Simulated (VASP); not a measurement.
Al3GaAs4, 8 atoms in the cell. Symmetry: Pmm2, No. 25, orthorhombic system. Conventional cell: a = 4.055 Å, b = 8.110 Å, c = 5.729 Å, α = 90.00°, β = 90.00°, γ = 90.00°. Al (site symmetry mm2) has 4 As at 2.48 Å within 3.3 Å. Al (site symmetry m) has 4 As at 2.48 Å within 3.3 Å. Within 3.3 Å of Ga (site symmetry mm2) lie 4 As at 2.49 Å. Within 3.3 Å of As (site symmetry m) lie 3 Al at 2.48 Å and 1 Ga at 2.49 Å. As (site symmetry mm2) has 4 Al at 2.48 Å within 3.3 Å. Within 3.3 Å of As (site symmetry mm2) lie 2 Al at 2.48 Å and 2 Ga at 2.49 Å. 

```yaml
Program: VASP 6.6.1
Task: single point
Functional: LDA
Potentials_or_basis: VASP PAW LDA potentials, release 64 (Al, Ga_d, As)
Cutoff: 500 eV
k_mesh: 8 × 4 × 6
Occupations: gaussian, width 0.02 eV
Spin: no spin polarisation
Dipole_correction: no
Further_INCAR_settings: ALGO = Normal; EDIFF = 1e-06; NBANDS = 31
```

Potentials or basis: VASP PAW LDA potentials, release 64 (Al, Ga_d, As).

Run with:

```bash
$ cat potpaw_LDA.64/Al/POTCAR potpaw_LDA.64/Ga_d/POTCAR potpaw_LDA.64/As/POTCAR > POTCAR
$ mpirun -np 1 vasp_std > vasp.out
```

Hardware: 1 thread of Oxide Virtual Turin-like Processor (shared host).

Task: Estimate the wall time of this run.

Result: Run time: 5.3 min on 1 thread of Oxide Virtual Turin-like Processor, with other jobs on the host, peak memory 0.39 GiB. Counts: scf iterations 13, k points 60.
